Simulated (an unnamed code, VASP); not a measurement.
## H7C2N: VASP beside the unnamed code

```
C N H
1.0
     7.06321    0.00000    0.00000
    -2.35440    6.65926    0.00000
     0.00000    0.00000   25.33359
C N H
2 1 7
Cartesian
  3.4713 2.0952 17.3079
  5.8630 1.6376 17.3323
  4.7516 2.2692 16.6185
  3.5002 2.4169 18.3663
  3.1829 1.0345 17.2792
  2.6931 2.6688 16.7839
  4.9462 3.2716 16.5227
  5.9364 1.9534 18.3904
  6.8087 1.8787 16.8252
  5.7400 0.5453 17.3071
```

Alike in both runs: task single point; functional PBE; dispersion D3(BJ); k mesh 3 × 3 × 1; occupations gaussian, width 0.1 eV; no spin polarisation.

|  | VASP | unnamed code |
| --- | --- | --- |
| version | VASP 6.6.1 | unnamed code |
| potentials or method | VASP PAW PBE potentials, release 64 (C, N, H) | scalar-relativistic, plane waves, PAW |
| plane-wave cutoff (eV) | 520 | 420 |
| valence electrons in the cell | 20 | 20 |

VASP gave:

* gap on the k mesh at the Fermi level (eV): 3.85
* rms of the force components (eV/Å): 0.102

What did the unnamed code give for the same quantities?

gap on the k mesh at the Fermi level (eV): 3.86; rms of the force components (eV/Å): 0.101.

Time and hardware:

|  | VASP | unnamed code |
| --- | --- | --- |
| wall time | not given | 4.3 s |
| run on | 1 core | 4 threads |
| processor | Intel Xeon 6975P-C (Granite Rapids) | Arm Neoverse V2 |
| launch command | `mpirun -np 1 vasp_std > vasp.out` | `dft run input.yaml --threads 4 --pin off --max-ram 10240MiB --backend cpu --events-out ev --progress --plain --runs-dir out` |

Each run was timed once on a host shared with other jobs, which can slow it. A run may also have computed things that aren't shown. The unnamed code was a development build.
